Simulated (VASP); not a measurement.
## Ca2S3: single point with PBE

Crystal: Ca2S3.

```
Ca S
1.0
     2.15390    1.24356    7.57753
    -2.15390    1.24356    7.57753
     0.00000   -2.48711    7.57753
Ca S
2 3
Direct
  0.40244 0.40244 0.40244
  0.59756 0.59756 0.59756
  0.00000 0.00000 0.00000
  0.21294 0.21294 0.21294
  0.78706 0.78706 0.78706
```

```yaml
Program: VASP 6.6.1
Task: single point
Functional: PBE
Potentials_or_basis: VASP PAW PBE potentials, release 64 (Ca_sv, S)
Cutoff: 520 eV
k_mesh: 12 × 12 × 12
Occupations: gaussian, width 0.1 eV
Spin: no spin polarisation
```

* Pressure: 0.1 GPa
* Largest force: 0.015 eV/Å
* Band gap on the k mesh: zero (bands 19 and 20 overlap by 0.65 eV)

Forces on the atoms (eV/Å):
```
Ca   0.000  0.000  0.004
Ca   0.000  0.000 -0.004
S    0.000  0.000  0.000
S    0.000  0.000 -0.015
S    0.000  0.000  0.015
```

Stress tensor (GPa, compression positive):
```
0.16 0.00 0.00
0.00 0.16 0.00
0.00 0.00 0.08
```

Levels at points of the mesh, in eV from the Fermi level:
| k point | band 17 | band 18 | band 19 | band 20 | band 21 | band 22 |
| --- | --- | --- | --- | --- | --- | --- |
| (0.00, 0.00, 0.00) | -1.33 | -0.13 | -0.13 | 0.59 | 3.67 | 4.33 |
| (0.50, 0.00, 0.00) | -1.18 | -0.35 | -0.33 | 0.24 | 3.82 | 4.37 |
| (0.50, 0.50, 0.00) | -1.08 | -0.52 | -0.38 | 0.15 | 3.10 | 5.20 |
| (0.50, 0.50, 0.50) | -0.66 | -0.59 | -0.59 | -0.48 | 3.95 | 4.02 |

Wall time 28 min on 1 thread of Intel(R) Xeon(R) Processor (Emerald Rapids), with other jobs on the host, peak memory 0.84 GiB.

Caveat: semilocal functionals underestimate gaps, and a narrow one can read as zero.
